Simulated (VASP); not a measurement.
# Hg: single point with r2SCAN

The system is Hg.

```
CELL_PARAMETERS angstrom
1.83031 1.05673 2.18159
-1.83031 1.05673 2.18159
0.00000 -2.11346 2.18159
ATOMIC_POSITIONS crystal
Hg 0.00000 0.00000 0.00000
```

- Program: VASP 6.6.1
- Task: single point
- Functional: r2SCAN
- Potentials or basis: VASP PAW PBE potentials, release 64 (Hg)
- Cutoff: 520 eV
- k mesh: 12 × 12 × 12
- Occupations: gaussian, width 0.1 eV
- Spin: no spin polarisation
- Dipole correction: no
- Further INCAR settings: ALGO = Normal; EDIFF = 1e-06; NBANDS = 12

```
Pressure               : 1.4 GPa
Band gap on the k mesh : zero (bands 6 and 7 overlap by 3.03 eV)
```

Stress tensor (GPa, compression positive):
```
1.31 0.00 0.00
0.00 1.31 0.00
0.00 0.00 1.60
```

Levels at points of the mesh, in eV from the Fermi level:
```csv
k point,band 2,band 3,band 4,band 5,band 6,band 7,band 8,band 9,band 10,band 11
"(0.00, 0.00, 0.00)",-8.08,-8.08,-6.54,-6.50,-6.50,11.91,11.91,12.02,16.27,17.67
"(0.50, 0.00, 0.00)",-8.05,-6.75,-6.56,-6.40,-2.62,-1.67,12.64,12.73,17.40,18.36
"(0.50, 0.50, 0.00)",-8.13,-6.60,-6.47,-5.77,0.28,0.50,4.18,9.47,11.32,16.51
"(0.50, 0.50, 0.50)",-7.61,-7.61,-5.83,-5.83,0.75,1.97,8.31,8.31,10.98,13.57
```

Run time: 2.8 min on 1 thread of Intel Xeon 8259CL (shared host), peak memory 0.19 GiB.

Caveat: the PAW data sets were made with another functional, which shifts forces and pressure a little; spin-orbit coupling is left out, which moves the levels of the heavy elements.
